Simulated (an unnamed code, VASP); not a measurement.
# Two plane-wave programs on NaSr2Sn3

```
CELL_PARAMETERS angstrom
3.23341 1.86681 5.06466
-3.23341 1.86681 5.06466
0.00000 -3.73362 5.06466
ATOMIC_POSITIONS crystal
Na 0.50000 0.50000 0.50000
Sr 0.12659 0.12659 0.12659
Sr 0.87341 0.87341 0.87341
Sn 0.50000 0.50000 0.00000
Sn 0.50000 0.00000 0.50000
Sn 0.00000 0.50000 0.50000
```

Change from the starting cell: relaxed end of: species swapped into the Zr2MnFe3 type (R-3m, No. 166).

Alike in both runs: functional PBE; k mesh 6 × 6 × 6; occupations gaussian, width 0.1 eV; no spin polarisation.

The unnamed code relaxed the structure, and its values are those at the end. VASP's run is a single point on that final structure, the one shown.

```csv
,VASP,unnamed code
version,VASP 6.6.1,unnamed code
potentials or method,"VASP PAW PBE potentials, release 64 (Na_pv, Sr_sv, Sn_d), cutoff 520 eV","scalar-relativistic, plane waves, PAW"
valence electrons in the cell,69,71
```

```csv
,VASP,unnamed code,unnamed code less VASP
gap on the k mesh at the Fermi level (eV),none,none,-
pressure (GPa),0.0,0.0,-0.01
```

A gap of «none» marks a metal or a gap that the smearing closes. The functional is the same, so the differences come from potentials, cutoffs and numerics. VASP's potentials hold 69 valence electrons a cell and the unnamed code's 71, so a difference there can come from the potentials and not from the codes.

Time and hardware:

|  | unnamed code | VASP |
| --- | --- | --- |
| wall time | 6.6 s | not given |
| run on | 4 threads | 1 core |
| processor | Intel Xeon Platinum 8488C (Sapphire Rapids) | Intel Xeon 6975P-C (Granite Rapids) |
| launch command | `dft run input.yaml --threads 4 --pin off --max-ram 8192MiB --backend cpu --events-out ev --progress --plain --runs-dir out` | `mpirun -np 1 vasp_std > vasp.out` |

Each time is that of a single run on a host shared with other jobs, which can slow it. The unnamed code's time covers its whole relaxation, of 2 steps. The unnamed code was a development build. These times show the scale of the cost.
